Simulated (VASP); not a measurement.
Crystal: Pb.

```
Pb
1.0
     5.88563    0.00000    0.00000
    -2.94282    5.09711    0.00000
     0.00000    0.00000    3.60815
Pb
3
Cartesian
  0.0000 0.0000 0.0000
  0.0000 3.3981 1.8041
  2.9428 1.6990 1.8041
```

This isn't the form of Pb at room conditions, which is fcc.

| Quantity | Value |
| --- | --- |
| Program | VASP 6.6.1 |
| Task | relaxation of cell and atoms |
| Functional | r2SCAN |
| Potentials or basis | VASP PAW PBE potentials, release 64 (Pb_d) |
| Cutoff | 600 eV |
| k mesh | 3 × 3 × 6 |
| Occupations | gaussian, width 0.1 eV |
| Spin | no spin polarisation |

At the start: pressure -4.5 GPa; volume 36.08 Å³/atom.

Q: How do energy, volume and symmetry change on relaxing?

A: Over 4 steps the energy falls by 81.2 meV/atom and the volume is 31.26 Å³/atom (-13.4 %); space group P6/mmm (No. 191, to 0.1 Å) before and after.

Step by step:
```
step  energy change (eV)  largest force (eV/Å)  pressure (GPa)  volume (Å³)
   1              0.0000                0.0000           -4.50       108.24
   2             -0.2370                0.0000            0.45        93.12
   3             -0.2376                0.0000            0.13        93.78
   4             -0.2437                0.0000            0.08        93.77
```

Final structure:
```yaml
crystal:
  lattice:
    - [5.66953, 0.00000, 0.00000]
    - [-2.83477, 4.90996, 0.00000]
    - [0.00000, 0.00000, 3.36868]
  atoms:
    - { symbol: Pb, position: [0.00000, 0.00000, 0.00000] }
    - { symbol: Pb, position: [0.33333, 0.66667, 0.50000] }
    - { symbol: Pb, position: [0.66667, 0.33333, 0.50000] }
```

Caveat: the k points lie up to 0.43 Å⁻¹ apart in the final cell, too coarse for converged energies and pressures of a metal; the PAW data sets were made with another functional, which shifts forces and pressure a little.

Run time: the r2SCAN cell relaxation behind this (3 atoms in its input) needed 9.2 min of wall time on one MPI rank of Intel Xeon Platinum 8259CL (Skylake/Cascade Lake). Command: `mpirun -np 1 vasp_std > vasp.out`. The host was shared with other jobs, which can slow a run.
